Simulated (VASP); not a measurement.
## SnO2: single point with PBE

The system is SnO2.

```
Sn O
1.0
     4.82745    0.00000    0.00000
     0.00000    4.82745    0.00000
     0.00000    0.00000    3.23793
Sn O
2 4
Direct
  0.00000 0.00000 0.00000
  0.50000 0.50000 0.50000
  0.30660 0.30660 0.00000
  0.69340 0.69340 0.00000
  0.19340 0.80660 0.50000
  0.80660 0.19340 0.50000
```

```
Program                : VASP 6.6.1
Task                   : single point
Functional             : PBE
Potentials or basis    : VASP PAW PBE potentials, release 64 (Sn_d, O)
Cutoff                 : 600 eV
k mesh                 : 6 × 6 × 8
Occupations            : gaussian, width 0.02 eV
Spin                   : no spin polarisation
Dipole correction      : no
Further INCAR settings : ALGO = Normal; EDIFF = 1e-06; NBANDS = 35
```

* Pressure: 0.5 GPa
* Largest force: 0.019 eV/Å
* Band gap on the k mesh: 0.67 eV

Forces in eV/Å, atoms in the order of the input:
```
Sn   0.000  0.000  0.000
Sn   0.000  0.000  0.000
O   -0.013 -0.013  0.000
O    0.013  0.013  0.000
O    0.013 -0.013  0.000
O   -0.013  0.013  0.000
```

Stress tensor (GPa, compression positive):
```
0.35 0.00 0.00
0.00 0.35 0.00
0.00 0.00 0.65
```

Levels at points of the mesh, in eV from the valence-band top:
```
           k point  band 23  band 24  band 25  band 26  band 27  band 28  band 29  band 30
(0.00, 0.00, 0.00)    -1.26    -0.74    -0.74     0.00     0.67     5.69     6.06     6.06
(0.50, 0.00, 0.00)    -1.21    -1.21    -0.61    -0.61     3.88     3.88     6.81     6.81
(0.50, 0.50, 0.00)    -1.33    -1.33    -0.85    -0.85     4.27     4.27     7.15     7.15
(0.00, 0.00, 0.50)    -1.53    -1.53    -1.18    -1.18     5.59     5.59     9.36     9.36
(0.50, 0.00, 0.50)    -1.02    -1.02    -0.75    -0.75     5.85     5.85     7.61     7.61
(0.50, 0.50, 0.50)    -0.92    -0.92    -0.78    -0.78     4.35     4.35     8.61     8.61
```

It took 3.2 min on 1 thread of Intel Xeon 8481C (shared host), peak memory 0.28 GiB.

Caveat: semilocal functionals underestimate gaps, and a narrow one can read as zero; spin-orbit coupling is left out, which moves the levels of the heavy elements.
